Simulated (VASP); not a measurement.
Write the native input for VASP 6.6.1 that does the following.

| Quantity | Value |
| --- | --- |
| Task | single point |
| Functional | PBE |
| Potentials or basis | VASP PAW PBE potentials, release 64 (Ho_3, N), 4f in core |
| Cutoff | 600 eV |
| k mesh | 4 × 6 × 6 |
| Occupations | gaussian, width 0.2 eV |
| Spin | no spin polarisation |
| Dipole correction | no |
| Further INCAR settings | ALGO = Normal; EDIFF = 1e-06; NBANDS = 42 |

The structure of Ho3N lies in POSCAR:

```
Ho3N
1.0
    0.0000000000      0.0000000000      5.8605450271
    6.1677178138      0.0000000000      0.0000000000
   -3.0838589069      5.3414003101      0.0000000000
Ho N
6 2
Direct
    0.7500000000      0.0000000000      0.6946190327
    0.2500000000      1.0000000000      0.3053809673
    0.2500000000      0.6946190327      0.6946190327
    0.7500000000      0.6946190327      0.0000000000
    0.7500000000      0.3053809673      0.3053809673
    0.2500000000      0.3053809673      0.0000000000
    0.5000000000      0.0000000000      0.0000000000
    0.0000000000      0.0000000000      0.0000000000
```

One way to write it, as run:

INCAR

```
PREC = Accurate
ENCUT = 600
EDIFF = 1E-6
ISMEAR = 0
SIGMA = 0.2
LREAL = False
LASPH = True
NELM = 200
ALGO = Normal
ISIF = 2
LWAVE = False
LCHARG = True
GGA = PE
LELF = True
LVHAR = True
NBANDS = 42
GGA_COMPAT = False
LMAXMIX = 6
```

KPOINTS

```
regular mesh
0
Gamma
  4 6 6
```

Potentials or basis: VASP PAW PBE potentials, release 64 (Ho_3, N), 4f in core.

The run is started by

```console
$ cat potpaw_PBE.64/Ho_3/POTCAR potpaw_PBE.64/N/POTCAR > POTCAR
$ mpirun -np 1 vasp_std > vasp.out
```

It gave:

```yaml
Pressure: 0.6 GPa
Largest_force: 0.047 eV/Å
Band_gap_on_the_k_mesh: zero (bands 32 and 33 overlap by 0.71 eV)
```

Caveat: spin-orbit coupling is left out, which moves the levels of the heavy elements; the 4f electrons are frozen in the core, so they carry no moment and show no levels; the run has no spin polarisation.

Run time: 2.8 min on 1 thread of Intel(R) Xeon(R) Platinum 8488C (Sapphire Rapids), on a shared host, peak memory 0.42 GiB.
